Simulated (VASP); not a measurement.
# ScAl2N3 (P-3m1) in VASP: single point with PBE

Aim: the single point of ScAl2N3 with PBE.

Everything below comes from runs of VASP 6.6.1. Logs are shortened: lines on timing, memory, paths and dates and some standing lists are left out, and cuts for length are marked.

## 1. The cell of the first run

Symmetry: P-3m1, No. 164, trigonal system. The conventional cell has a = 3.001 Å, b = 3.001 Å, c = 7.306 Å, α = 90.00°, β = 90.00°, γ = 120.00°. Within 3.1 Å of Sc (site symmetry -3m) lie 6 N at 2.19 Å and 6 Sc at 3.00 Å and 6 Al at 3.03 Å. Within 2.7 Å of Al (site symmetry 3m) lie 6 N at 2.07 to 2.09 Å. Within 2.7 Å of N (site symmetry 3m) lie 3 Al at 2.07 Å and 3 Sc at 2.19 Å. Within 3.1 Å of N (site symmetry -3m) lie 6 Al at 2.09 Å and 12 N at 2.89 to 3.00 Å.

## 2. Single point, PBE

File INCAR:

```
SYSTEM = ScAl2N3
PREC = Accurate
ENCUT = 600
EDIFF = 1E-6
ISMEAR = 0
SIGMA = 0.1
LREAL = .False.
LASPH = .True.
NELM = 120
ALGO = Normal
ISIF = 2
LWAVE = .False.
LCHARG = .False.
GGA = PE
NBANDS = 25
GGA_COMPAT = .False.
```

File KPOINTS:

```
Automatic mesh
0
Gamma
  6 6 4
  0 0 0
```

File POSCAR:

```
ScAl2N3
1.0
    3.0011412642      0.0000000000      0.0000000000
   -1.5005706321      2.5990645751      0.0000000000
    0.0000000000      0.0000000000      7.3056613449
Sc Al N
1 2 3
Direct
    0.0000000000      0.0000000000      0.0000000000
    0.6666666667      0.3333333333      0.6605358270
    0.3333333333      0.6666666667      0.3394641730
    0.3333333333      0.6666666667      0.8163870661
    0.6666666667      0.3333333333      0.1836129339
    0.0000000000      0.0000000000      0.5000000000
```

Potentials or basis: VASP PAW PBE potentials, release 64 (Sc_sv, Al, N).

On the command line:

```sh
cat potpaw_PBE.64/Sc_sv/POTCAR potpaw_PBE.64/Al/POTCAR potpaw_PBE.64/N/POTCAR > POTCAR
mpirun -np 1 vasp_std > vasp.out
```

OUTCAR:

```text
SYSTEM = ScAl2N3
   PREC = Accurate
   ENCUT = 600
   EDIFF = 1E-6
   ISMEAR = 0
   LREAL = .False.
   LASPH = .True.
   NELM = 120
   ISIF = 2
   GGA = PE

 ion  position               nearest neighbor table
   1  0.000  0.000  0.000-   4 2.19   5 2.19   4 2.19   5 2.19   5 2.19   4 2.19   2 3.03   3 3.03
                             3 3.03   2 3.03   3 3.03   2 3.03
   2  0.667  0.333  0.661-   4 2.07   4 2.07   4 2.07   6 2.09   6 2.09   6 2.09   3 2.92   3 2.92
                             3 2.92   1 3.03   1 3.03   1 3.03
   3  0.333  0.667  0.339-   5 2.07   5 2.07   5 2.07   6 2.09   6 2.09   6 2.09   2 2.92   2 2.92
                             2 2.92   1 3.03   1 3.03   1 3.03
   4  0.333  0.667  0.816-   2 2.07   2 2.07   2 2.07   1 2.19   1 2.19   1 2.19
   5  0.667  0.333  0.184-   3 2.07   3 2.07   3 2.07   1 2.19   1 2.19   1 2.19
   6  0.000  0.000  0.500-   2 2.09   3 2.09   3 2.09   2 2.09   2 2.09   3 2.09

  LATTYP: Found a hexagonal cell.
 ALAT       =     3.0011412642
 C/A-ratio  =     2.4342943906

  Lattice vectors:

 A1 = (   3.0011412642,   0.0000000000,   0.0000000000)
 A2 = (  -1.5005706321,   2.5990645751,   0.0000000000)
 A3 = (   0.0000000000,   0.0000000000,   7.3056613449)

Analysis of symmetry for initial positions (statically):
=====================================================================
 Subroutine PRICEL returns:
 Original cell was already a primitive cell.

 Routine SETGRP: Setting up the symmetry group for a
 hexagonal supercell.

 Subroutine GETGRP returns: Found 12 space group operations
 (whereof 12 operations were pure point group operations)
 out of a pool of 24 trial point group operations.

The static configuration has the point symmetry D_3d.

Analysis of symmetry for dynamics (positions and initial velocities):
=====================================================================
 Subroutine PRICEL returns:
 Original cell was already a primitive cell.

 Routine SETGRP: Setting up the symmetry group for a
 hexagonal supercell.

 Subroutine GETGRP returns: Found 12 space group operations
 (whereof 12 operations were pure point group operations)
 out of a pool of 24 trial point group operations.

The dynamic configuration has the point symmetry D_3d.

 Subroutine INISYM returns: Found 12 space group operations
 (whereof 12 operations are pure point group operations),
 and found     1 'primitive' translations

----------------------------------------------------------------------------------------

                                     Primitive cell

  volume of cell :      56.9853

  direct lattice vectors                    reciprocal lattice vectors
     3.001141264  0.000000000  0.000000000     0.333206574  0.192376905  0.000000000
    -1.500570632  2.599064575  0.000000000     0.000000000  0.384753811  0.000000000
     0.000000000  0.000000000  7.305661345     0.000000000  0.000000000  0.136880147

  length of vectors
     3.001141264  3.001141264  7.305661345     0.384753811  0.384753811  0.136880147

  position of ions in fractional coordinates (direct lattice)
     0.000000000  0.000000000  0.000000000
     0.666666667  0.333333333  0.660535827
     0.333333333  0.666666667  0.339464173
     0.333333333  0.666666667  0.816387066
     0.666666667  0.333333333  0.183612934
     0.000000000  0.000000000  0.500000000

  ion indices of the primitive-cell ions
   primitive index   ion index
                 1           1
                 2           2
                 3           3
                 4           4
                 5           5
                 6           6

----------------------------------------------------------------------------------------

 KPOINTS: Automatic mesh

Automatic generation of k-mesh.
 Grid dimensions read from file:
 generate k-points for:    6    6    4

 Generating k-lattice:

  Cartesian coordinates                     Fractional coordinates (reciprocal lattice)
     0.055534429  0.032062818  0.000000000     0.166666667  0.000000000  0.000000000
     0.000000000  0.064125635  0.000000000     0.000000000  0.166666667  0.000000000
     0.000000000  0.000000000  0.034220037     0.000000000  0.000000000  0.250000000

  Length of vectors
     0.064125635  0.064125635  0.034220037

  Shift w.r.t. Gamma in fractional coordinates (k-lattice)
     0.000000000  0.000000000  0.000000000

 Subroutine IBZKPT returns following result:
 ===========================================

 Found     24 irreducible k-points:

 Following reciprocal coordinates:
            Coordinates               Weight
  0.000000  0.000000  0.000000      1.000000
  0.166667 -0.000000  0.000000      6.000000
  0.333333  0.000000  0.000000      6.000000
  0.500000  0.000000  0.000000      3.000000
  0.166667  0.166667  0.000000      6.000000
  0.333333  0.166667  0.000000     12.000000
[... 16 lines left out ...]
  0.333333  0.166667  0.500000     12.000000
  0.333333  0.333333  0.500000      2.000000
   k-points           NKPTS =     24   k-points in BZ     NKDIM =     24   number of bands    NBANDS=     25
   number of dos      NEDOS =    301   number of ions     NIONS =      6
   total plane-waves  NPLWV =  34560
   dimension x,y,z NGX =    24 NGY =   24 NGZ =   60
   dimension x,y,z NGXF=    48 NGYF=   48 NGZF=  120
   ions per type =               1   2   3
   NGX,Y,Z   is equivalent  to a cutoff of  13.29, 13.29, 13.65 a.u.
   NGXF,Y,Z  is equivalent  to a cutoff of  26.59, 26.59, 27.31 a.u.
 SYSTEM =  ScAl2N3
   PREC   = accura    normal or accurate (medium, high low for compatibility)
   ISTART =      0    job   : 0-new  1-cont  2-samecut
   ICHARG =      2    charge: 1-file 2-atom 10-const
   ISPIN  =      1    spin polarized calculation?
   LNONCOLLINEAR =      F non collinear calculations
   LSORBIT =      F    spin-orbit coupling
   LASPH  =      T    aspherical Exc in radial PAW
   ENCUT  =  600.0 eV  44.10 Ry    6.64 a.u.   5.99  5.99 14.59*2*pi/ulx,y,z
   NELM   =    120;   NELMIN=  2; NELMDL= -5     # of ELM steps
   EDIFF  = 0.1E-05   stopping-criterion for ELM
   LREAL  =      F    real-space projection
   EDIFFG = 0.1E-04   stopping-criterion for IOM
   NSW    =      0    number of steps for IOM
   IBRION =     -1    ionic relax: 0-MD 1-quasi-New 2-CG
   NFREE  =      0    steps in history (QN), initial steepest desc. (CG)
   ISIF   =      2    stress and relaxation
   ISYM   =      2    0-nonsym 1-usesym 2-fastsym
   POTIM  = 0.5000    time-step for ionic-motion
   TEBEG  =    0.0;   TEEND  =   0.0 temperature during run
   PSTRESS=    0.0 pullay stress
   NELECT =      32.0000    total number of electrons
   NUPDOWN=      -1.0000    fix difference up-down
   EMIN   =  10.00;   EMAX   =-10.00  energy-range for DOS
   EFERMI =   0.00;   METHOD = LEGACY
   ISMEAR =     0;   SIGMA  =   0.10  broadening in eV -4-tet -1-fermi 0-gaus
   EFERMI_NEDOS =   21; number of points for ismear=-14 and -15
   IALGO  =     38    algorithm
   IMIX   =      4    mixing-type and parameters
     AMIX     =   0.40;   BMIX     =  1.00
     AMIX_MAG =   1.60;   BMIX_MAG =  1.00
  volume/ion in A,a.u.               =       9.50        64.09
  Fermi-wavevector in a.u.,A,eV,Ry     =   1.350632  2.552325 24.819853  1.824208
  Thomas-Fermi vector in A             =   2.478121
   LORBIT       =      0    0 simple, 1 ext, 2 COOP (PROOUT), +10 PAW based schemes
   GGA     = PE    functional components
   LHFCALC =     F    Hartree Fock is set to
   AEXX    =    0.0000 exact exchange contribution
   IVDW    =     0    specifies the selected vdW correction
   LEPSILON=     F    determine dielectric tensor
   LRPA    =     F    only Hartree local field effects (RPA)
 non-spin polarized calculation
 Gauss-broadening in eV      SIGMA  =   0.10
  energy-cutoff  :      600.00
  volume of cell :       56.99
 maximum number of plane-waves:      1932
   NGX = 11   NGY = 11   NGZ = 29

 number of electron      31.9999998 magnetization

 Free energy of the ion-electron system (eV)
  ---------------------------------------------------
  ext. energy  EPLUGINS =         0.00000000
  ---------------------------------------------------
  free energy    TOTEN  =       -46.97272362 eV

  energy without entropy =      -46.97272362  energy(sigma->0) =      -46.97272362

 E-fermi :   8.5776     XC(G=0): -12.0599

 val. band max:        8.1698727377   @ k =   0.0000   0.0000   0.0000
 cond. band min:       9.2406980731   @ k =   0.5000   0.0000   0.0000
 fundamental gap:      1.0708253354
 Fermi energy:         8.5775568696

 k-point     1 :       0.0000    0.0000    0.0000
  band No.  band energies     occupation
      1     -40.1171      2.00000
      2     -18.9556      2.00000
      3     -18.4395      2.00000
      4     -18.4395      2.00000
      5      -8.2877      2.00000
      6      -6.1679      2.00000
[... 17 lines left out ...]
     24      14.5646      0.00000
     25      18.7952      0.00000

 k-point     2 :       0.1667   -0.0000    0.0000
  band No.  band energies     occupation
      1     -40.0863      2.00000
      2     -18.8984      2.00000
      3     -18.6568      2.00000
      4     -18.4831      2.00000
      5      -7.8446      2.00000
      6      -5.9818      2.00000
[... 17 lines left out ...]
     24      16.2876      0.00000
     25      17.4277      0.00000

 k-point     3 :       0.3333    0.0000    0.0000
  band No.  band energies     occupation
      1     -40.0242      2.00000
      2     -19.0698      2.00000
      3     -18.7795      2.00000
      4     -18.5689      2.00000
      5      -6.6983      2.00000
      6      -5.5585      2.00000
[... 552 lines left out ...]
 k-point    23 :       0.3333    0.1667    0.5000
  band No.  band energies     occupation
      1     -39.9929      2.00000
      2     -19.1589      2.00000
      3     -18.7344      2.00000
      4     -18.7141      2.00000
      5      -5.8664      2.00000
      6      -5.2173      2.00000
[... 17 lines left out ...]
     24      16.5964      0.00000
     25      17.0164      0.00000

 k-point    24 :       0.3333    0.3333    0.5000
  band No.  band energies     occupation
      1     -39.9772      2.00000
      2     -19.0070      2.00000
      3     -19.0070      2.00000
      4     -18.6929      2.00000
      5      -5.2305      2.00000
      6      -4.9731      2.00000
[... 17 lines left out ...]
     24      17.1841      0.00000
     25      18.2204      0.00000

------------------------ aborting loop because EDIFF is reached ----------------------------------------

  FORCE on cell =-STRESS in cart. coord.  units (eV):
  Direction    XX          YY          ZZ          XY          YZ          ZX
  --------------------------------------------------------------------------------------
  -------------------------------------------------------------------------------------
  Total       -0.2093793     -0.2093793      0.0420494      0.0000000     -0.0000000      0.0000000
  in kB       -5.8868272     -5.8868272      1.1822434      0.0000000     -0.0000000      0.0000000
  external PRESSURE =      -3.5304703 kB  Pullay stress =       0.0000000 kB

 VOLUME and BASIS-vectors are now :
 -----------------------------------------------------------------------------
  energy-cutoff  :      600.00
  volume of cell :       56.99
      direct lattice vectors                 reciprocal lattice vectors
     3.001141264  0.000000000  0.000000000     0.333206574  0.192376905  0.000000000
    -1.500570632  2.599064575  0.000000000     0.000000000  0.384753811  0.000000000
     0.000000000  0.000000000  7.305661345     0.000000000  0.000000000  0.136880147

 POSITION                                       TOTAL-FORCE (eV/Angst)
 -----------------------------------------------------------------------------------
      0.00000      0.00000      0.00000         0.000000      0.000000      0.000000
      1.50057      0.86635      4.82565         0.000000     -0.000000      0.014993
     -0.00000      1.73271      2.48001         0.000000      0.000000     -0.014993
     -0.00000      1.73271      5.96425         0.000000     -0.000000     -0.131081
      1.50057      0.86635      1.34141        -0.000000      0.000000      0.131081
      0.00000      0.00000      3.65283         0.000000      0.000000      0.000000
 -----------------------------------------------------------------------------------
    total drift:                               -0.000000      0.000000     -0.000000

  FREE ENERGIE OF THE ION-ELECTRON SYSTEM (eV)
  ---------------------------------------------------
  free  energy   TOTEN  =       -46.9727236250 eV

  energy  without entropy=      -46.9727236249  energy(sigma->0) =      -46.97272362
```

Wall time 38 s (1 thread of Intel Xeon 8481C, shared host); peak memory 0.2 GiB.

What came out:

```yaml
Free_energy: -46.9727 eV
Pressure: -0.4 GPa
Largest_force: 0.131 eV/Å
Band_gap_on_the_k_mesh: 1.07 eV (least direct gap 2.14 eV)
```

Forces in eV/Å, atoms in the order of the input:
```
Sc   0.000  0.000  0.000
Al   0.000  0.000  0.015
Al   0.000  0.000 -0.015
N    0.000  0.000 -0.131
N    0.000  0.000  0.131
N    0.000  0.000  0.000
```

A k mesh can miss the band edges.
